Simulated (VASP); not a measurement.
## GaP: single point with PBE

**The experiment to reproduce.**

“Stacking defects in GaP nanowires: Electronic structure and optical properties”, 2018, arxiv:1810.01194 quotes, for a bulk crystal of GaP at 10 K: band gap 2.34 eV (indirect).

Crystal: GaP.

```xyz
2
Lattice="0.0000 2.7525 2.7525 2.7525 0.0000 2.7525 2.7525 2.7525 0.0000" Properties=species:S:1:pos:R:3 pbc="T T T"
Ga    0.0000    0.0000    0.0000
P     1.3763    1.3763    1.3763
```

* Program: VASP 6.6.1
* Task: single point
* Functional: PBE
* Potentials or basis: VASP PAW PBE potentials, release 64 (Ga_d, P)
* Cutoff: 500 eV
* k mesh: 8 × 8 × 8
* Occupations: gaussian, width 0.02 eV
* Spin: no spin polarisation

The pressure is 0.0 GPa. The band gap on the k mesh is 1.58 eV.

Levels at points of the mesh, in eV from the valence-band top:
```
           k point  band 5  band 6  band 7  band 8  band 9  band 10  band 11  band 12  band 13  band 14
(0.00, 0.00, 0.00)  -14.41  -12.27    0.00    0.00    0.00     1.58     3.90     3.90     3.90     8.68
(0.50, 0.00, 0.00)  -14.41  -10.30   -6.46   -1.07   -1.07     1.58     4.73     4.73     8.23    10.68
(0.50, 0.50, 0.00)  -14.39   -9.44   -6.61   -2.58   -2.58     1.72     1.85    10.37    10.37    10.93
```

Wall time 17 s on 1 thread of Intel(R) Xeon(R) 6975P-C (Granite Rapids), with other jobs on the host, peak memory 0.16 GiB.

Measured gap of GaP: 2.34 eV (indirect; 10 K; quoted in “Stacking defects in GaP nanowires: Electronic structure and optical properties”, 2018, arxiv:1810.01194). This calculation gives 1.58 eV (-0.76 eV). Spin-orbit coupling on Ga is left out. The value is that of PBE on a finite k mesh, which can miss the band edges, without temperature or zero-point motion. Semilocal functionals fall short of measured gaps as a rule.
